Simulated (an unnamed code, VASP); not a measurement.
Pd: VASP beside the unnamed code

The input POSCAR:

```
Pd
1.0
    0.0000000000      2.6784289448      2.6784289448
    2.6784289448      0.0000000000      2.6784289448
    2.6784289448      2.6784289448      0.0000000000
Pd
2
Direct
   -0.2825000000     -0.0725000000     -0.0725000000
    0.2825000000      0.0725000000      0.0725000000
```

File INCAR.step1:

```
PREC     = Accurate       # precision mode
ENCUT    = 510            # plane-wave cutoff, eV
ISMEAR   = -1             # smearing method
SIGMA    = 0.05           # smearing width, eV
LREAL    = False          # projectors in reciprocal space
LASPH    = True           # aspherical terms in the spheres
NELM     = 120            # most SCF steps
NBANDS   = 25             # bands
GGA      = PE             # functional
ALGO     = Normal         # electronic algorithm
EDIFF    = 1E-5           # SCF threshold, eV
LWAVE    = True           # write WAVECAR
LCHARG   = False          # write CHGCAR
GGA_COMPAT= False
```

File INCAR.step2:

```
PREC     = Accurate       # precision mode
ENCUT    = 510            # plane-wave cutoff, eV
EDIFF    = 1E-8           # SCF threshold, eV
ISMEAR   = -1             # smearing method
SIGMA    = 0.05           # smearing width, eV
LREAL    = False          # projectors in reciprocal space
LASPH    = True           # aspherical terms in the spheres
NELM     = 120            # most SCF steps
ALGO     = Normal         # electronic algorithm
ISIF     = 2              # what is computed and relaxed
LWAVE    = False          # write WAVECAR
LCHARG   = False          # write CHGCAR
METAGGA  = R2SCAN         # meta-GGA
LMIXTAU  = True         
LEFG     = True         
NBANDS   = 25             # bands
ISTART   = 1            
GGA_COMPAT= False
```

The input KPOINTS:

```
regular mesh
0
Gamma
  10 10 10
```

Input for the unnamed code:

```yaml
crystal:
  lattice:
    - [0.0, 2.6784289448, 2.6784289448]
    - [2.6784289448, 0.0, 2.6784289448]
    - [2.6784289448, 2.6784289448, 0.0]
  atoms:
    - { symbol: Pd, position: [-0.2825, -0.0725, -0.0725] }
    - { symbol: Pd, position: [0.2825, 0.0725, 0.0725] }
kpoints:
  mp_grid: { grid: [10, 10, 10] }
scf:
  occupations: { method: fermi_dirac, width: 0.05 }
hamiltonian:
  xc: r2scan
  pseudopotentials: { kind: paw }
output:
  forces: true
  stress: true
  eigenvalues: true
  efg: { contact_densities: true }
  populations: true
  write_density: true
  write_potential: true
  elf: true
  volumetric_format: npy
```

Change from the starting cell: shortest bond scaled by 0.58, PAW files.

Alike in both runs: task electric field gradients; functional r2SCAN; k mesh 10 × 10 × 10; occupations fermi-dirac, width 0.05 eV; no spin polarisation.

|  | VASP | unnamed code |
| --- | --- | --- |
| version | VASP 6.6.1 | unnamed code |
| potentials or method | VASP PAW PBE potentials, release 64 (Pd_sv_GW) | PAW with the unnamed code's default frozen-core files, scalar-relativistic |
| plane-wave cutoff (eV) | 510 | 500 |
| valence electrons in the cell | 36 | 36 |

VASP gave:

```
rms of the force components (eV/Å)                   : 127.240
size of Vzz on the site where it differs most (V/Å²) : 569.6
```

Question: Which values does the unnamed code return?

Answer: rms of the force components (eV/Å): 136.280; size of Vzz on the site where it differs most (V/Å²): 543.2.

VASP's potentials were made for PBE, not for r2SCAN. Atom by atom the forces differ by 9.040 eV/Å (rms over components). With one functional, cell and mesh, what is left measures potentials, basis and numerics.

Noted on VASP's run: the cell as given lies far from equilibrium.

How long it took:

- unnamed code: 14 s of wall time on 1 thread of an Arm Neoverse V2, started by `dft run input.yaml --threads 1 --pin off --max-ram 2048MiB --backend cpu --events-out ev --progress --plain --runs-dir out`.

Each run was timed once on a host shared with other jobs, which can slow it. A run may also have computed things that aren't shown. The unnamed code was a development build. These times show the scale of the cost.
